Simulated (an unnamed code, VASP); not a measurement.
## BaF2 in VASP and in the unnamed code

File POSCAR:

```
BaF2
1.0
    0.0000000000      3.0042488586      3.0042488586
    3.0042488586      0.0000000000      3.0042488586
    3.0042488586      3.0042488586      0.0000000000
Ba F
1 2
Direct
    0.0000000000      0.0000000000      0.0000000000
    0.2500000000      0.2500000000      0.2500000000
    0.7500000000      0.7500000000      0.7500000000
```

Contents of INCAR.step1:

```
PREC = Accurate
ENCUT = 660
ISMEAR = 0
SIGMA = 0.01
LREAL = F
LASPH = T
NELM = 200
LNONCOLLINEAR = T
MAGMOM = 0 0 0 0 0 0 0 0 0
LSORBIT = T
GGA_COMPAT = F
NBANDS = 37
GGA = PE
ALGO = Normal
EDIFF = 1E-5
LWAVE = T
LCHARG = F
```

INCAR.step2

```
PREC = Accurate
ENCUT = 660
EDIFF = 1E-6
ISMEAR = 0
SIGMA = 0.01
LREAL = F
LASPH = T
NELM = 200
ALGO = Normal
ISIF = 2
LWAVE = F
LCHARG = F
LNONCOLLINEAR = T
MAGMOM = 0 0 0 0 0 0 0 0 0
LORBIT = 11
LSORBIT = T
GGA_COMPAT = F
LORBMOM = T
METAGGA = R2SCAN
LMIXTAU = T
NBANDS = 37
ISTART = 1
```

KPOINTS

```
Automatic mesh
0
Gamma
  8 8 8
```

Input for the unnamed code:

```yaml
crystal:
  lattice:
    - [0.0, 3.0042488586, 3.0042488586]
    - [3.0042488586, 0.0, 3.0042488586]
    - [3.0042488586, 3.0042488586, 0.0]
  atoms:
    - { symbol: Ba, position: [0.0, 0.0, 0.0] }
    - { symbol: F, position: [0.25, 0.25, 0.25] }
    - { symbol: F, position: [0.75, 0.75, 0.75] }
kpoints:
  mp_grid: { grid: [8, 8, 8] }
  band_path:
    path:
      - [0.0, 0.0, 0.0]
      - [0.5, 0.0, 0.5]
      - [0.625, 0.25, 0.625]
      - [0.375, 0.375, 0.75]
      - [0.5, 0.5, 0.5]
      - [0.5, 0.25, 0.75]
      - [0.0, 0.239583, -0.239583]
    npoints: 1
hamiltonian:
  xc: r2scan
scf:
  occupations: { method: fixed }
  n_extra_bands: 8
magnetization:
  noncollinear: true
  spin_orbit: true
output:
  forces: true
  stress: true
  eigenvalues: true
  write_density: true
  write_potential: true
  elf: true
  volumetric_format: npy
```

Change from the starting cell: hydrostatic strain -3.0%.

Alike in both runs: task single point; functional r2SCAN; k mesh 8 × 8 × 8; non-collinear spin, spin-orbit coupling.

```csv
,VASP,unnamed code
version,VASP 6.6.1,unnamed code
potentials or method,"VASP PAW PBE potentials, release 64 (Ba_sv, F)","plane waves, PAW"
plane-wave cutoff (eV),660,500
occupations,"gaussian, width 0.01 eV",fixed
valence electrons in the cell,24,24
```

|  | VASP | unnamed code | unnamed code less VASP |
| --- | --- | --- | --- |
| pressure (GPa) | 8.4 | 6.9 | -1.42 |

VASP's potentials were made for PBE, not for r2SCAN.

Run times:

- unnamed code: 8.4 s of wall time on 1 NVIDIA H100 GPU, with 2 threads of an AMD EPYC 7R13 (Zen 3).

Each time is that of a single run on a host shared with other jobs, which can slow it. A run may also have computed things that aren't shown. The unnamed code was a development build.
